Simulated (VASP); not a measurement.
A run of VASP 6.6.1 is set up as follows.

The input INCAR:

```
SYSTEM = Ti
ALGO = Normal
EDIFF = 1E-7
EDIFFG = -0.02
ENCUT = 500
GGA = PS
GGA_COMPAT = .False.
IBRION = 2
ISIF = 3
ISMEAR = -1
LASPH = .True.
LCHARG = .False.
LREAL = .False.
LWAVE = .False.
NELM = 120
NELMIN = 4
NSW = 80
PREC = Accurate
SIGMA = 0.1
```

Contents of KPOINTS:

```
k-points
0
Gamma
  9 9 9
  0 0 0
```

File POSCAR:

```
Ti
1.0
    0.0000000000      2.0650000000      2.0650000000
    2.0650000000      0.0000000000      2.0650000000
    2.0650000000      2.0650000000      0.0000000000
Ti
1
Direct
    0.0000000000      0.0000000000      0.0000000000
```

Potentials or basis: VASP PAW PBE potentials, release 64 (Ti_sv).

Run with:

```bash
$ cat potpaw_PBE.64/Ti_sv/POTCAR > POTCAR
$ mpirun -np 1 vasp_std > vasp.out
```

Q: What does it give for the band gap on the k mesh?

A: Zero (bands 6 and 7 overlap by 1.34 eV).

Q: Predict the relaxed cell.

A: a = 2.869 Å, b = 2.869 Å, c = 2.869 Å, α = 60.00°, β = 60.00°, γ = 60.00°.

Step by step:
```csv
step,energy change (eV),largest force (eV/Å),pressure (GPa),volume (Å³)
1,0.0000,0.0000,-5.56,17.61
2,-0.0083,0.0000,4.49,16.10
3,-0.0164,0.0000,-0.01,16.70
```

Caveat: the PAW data sets were made with another functional, which shifts forces and pressure a little.

Time and hardware: the PBEsol cell relaxation behind this took 21 s on one MPI rank of Intel Xeon Platinum 8488C (Sapphire Rapids). The host was shared, so the time is rough.
